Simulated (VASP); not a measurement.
Runs of VASP 6.6.1 on Tb4S. The structure is that of space group Im-3m (No. 229), or close to it. The cells are those of the table. The cell was built from a structure type or drawn by symmetry, and may not be a known phase.

```tsv
task	cell	k mesh	gap on the mesh (eV)	pressure (GPa)	relaxed volume (Å³/atom)
relaxation of cell and atoms	relaxed from a = 5.727 Å, angles 109.5°, 5 atoms	8 × 8 × 8	none	0.0	28.83
single point	a = 5.716 Å, angles 109.5°, 5 atoms	8 × 8 × 8	none	(a)	-
single point	a = 5.515 Å, angles 109.5°, 5 atoms	4 × 4 × 4	none	(b)	-
single point	a = 5.727 Å, angles 109.5°, 5 atoms	4 × 4 × 4	none	-0.1	-
relaxation of cell and atoms	relaxed from a = 5.515 Å, angles 109.5°, 5 atoms	4 × 4 × 4	none	0.0	28.86
```

Alike in all rows: level PBE; potentials or basis VASP PAW PBE potentials, release 64 (Tb_3, S), 4f in core; no spin polarisation; cutoff (eV) 500; smearing gaussian 0.1 eV.

Estimate the missing entries.

(a) 0.2; (b) 6.6.

Caveats: spin-orbit coupling is left out, which moves the levels of the heavy elements; the 4f electrons are frozen in the core, so they carry no moment and show no levels; the run has no spin polarisation; the cell stands under pressure (at least some runs).

A k mesh can miss the band edges, and the runs leave out spin-orbit coupling on Tb.

A gap of «none» marks levels without a gap at the run's occupations.

Wall times with 5 atoms in the input: PBE single point (3 runs), 14 to 46 s each; PBE cell relaxation (2 runs), 34 to 63 s each. They ran on one MPI rank of Intel Xeon 6975P-C (Granite Rapids). Launch command: `mpirun -np 1 vasp_std > vasp.out`. The times give a sense of scale, and aren't a controlled comparison. The hosts were shared with other jobs, which can slow a run.
